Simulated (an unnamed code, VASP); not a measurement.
# Ta4O: VASP beside the unnamed code

The input INCAR:

```
  PREC = Accurate
  ENCUT = 520
  EDIFF = 1E-6
  ISMEAR = 0
  SIGMA = 0.15
  LREAL = False
  LASPH = True
  NELM = 60
  ALGO = Normal
  ISIF = 2
  LWAVE = False
  LCHARG = False
  GGA = PE
  NBANDS = 33
```

File KPOINTS:

```
regular mesh
0
Gamma
  10 10 6
```

Contents of POSCAR:

```
Ta4O
1.0
    3.2547070441      0.0000000000      0.0000000000
    0.0000000000      3.2547070441      0.0000000000
    0.0000000000      0.0000000000      7.3953866538
Ta O
4 1
Direct
    0.0000000000      0.0000000000      0.5000000000
    0.5000000000      0.5000000000      0.7829127293
    0.5000000000      0.5000000000      0.2170872707
    0.0000000000      0.0000000000      0.0000000000
    0.5000000000      0.5000000000      0.5000000000
```

Input for the unnamed code:

```yaml
crystal:
  lattice:
    - [3.2547070441, 0.0, 0.0]
    - [0.0, 3.2547070441, 0.0]
    - [0.0, 0.0, 7.3953866538]
  atoms:
    - { symbol: Ta, position: [0.0, 0.0, 0.5] }
    - { symbol: Ta, position: [0.5, 0.5, 0.7829127293] }
    - { symbol: Ta, position: [0.5, 0.5, 0.2170872707] }
    - { symbol: Ta, position: [0.0, 0.0, 0.0] }
    - { symbol: O, position: [0.5, 0.5, 0.5] }
basis:
  ecutwfc: 420
kpoints:
  mp_grid: { grid: [10, 10, 6] }
hamiltonian:
  xc: pbe
scf:
  occupations: { method: gaussian, width: 0.15 }
output:
  forces: true
  stress: true
  eigenvalues: true
```

Alike in both runs: task single point; functional PBE; k mesh 10 × 10 × 6; occupations gaussian, width 0.15 eV; no spin polarisation.

|  | VASP | unnamed code |
| --- | --- | --- |
| version | VASP 6.6.1 | unnamed code |
| potentials or method | VASP PAW PBE potentials, release 64 (Ta_pv, O) | scalar-relativistic, plane waves, PAW |
| plane-wave cutoff (eV) | 520 | 420 |
| valence electrons in the cell | 50 | 58 |

VASP gave:

| Item | Value |
| --- | --- |
| gap on the k mesh at the Fermi level (eV) | none |
| pressure (GPa) | 0.3 |
| traceless stress, the component that is largest in VASP (GPa) | 0.16 |
| rms of the force components (eV/Å) | 0.011 |

Task: Estimate the unnamed code's values.

Result: gap on the k mesh at the Fermi level (eV): none; pressure (GPa): 0.1; traceless stress, the component that is largest in VASP (GPa): 0.03; rms of the force components (eV/Å): 0.002.

Atom by atom the forces differ by 0.013 eV/Å (rms over components). A gap of «none» marks a metal or a gap that the smearing closes. With one functional, cell and mesh, what is left measures potentials, basis and numerics. VASP's potentials hold 50 valence electrons a cell and the unnamed code's 58, so a difference there can come from the potentials and not from the codes.

Spin-orbit coupling is off throughout.

Cost of the runs:

- unnamed code: 5.8 s of wall time on 2 threads of an Arm Neoverse V1, started by `dft run input.yaml --threads 2 --pin off --max-ram 5120MiB --backend cpu --events-out ev --progress --plain --runs-dir out`.

Each time is that of a single run on a shared host, so it is rough. A time includes anything else that the run computed. The unnamed code was a development build. These times show the scale of the cost.
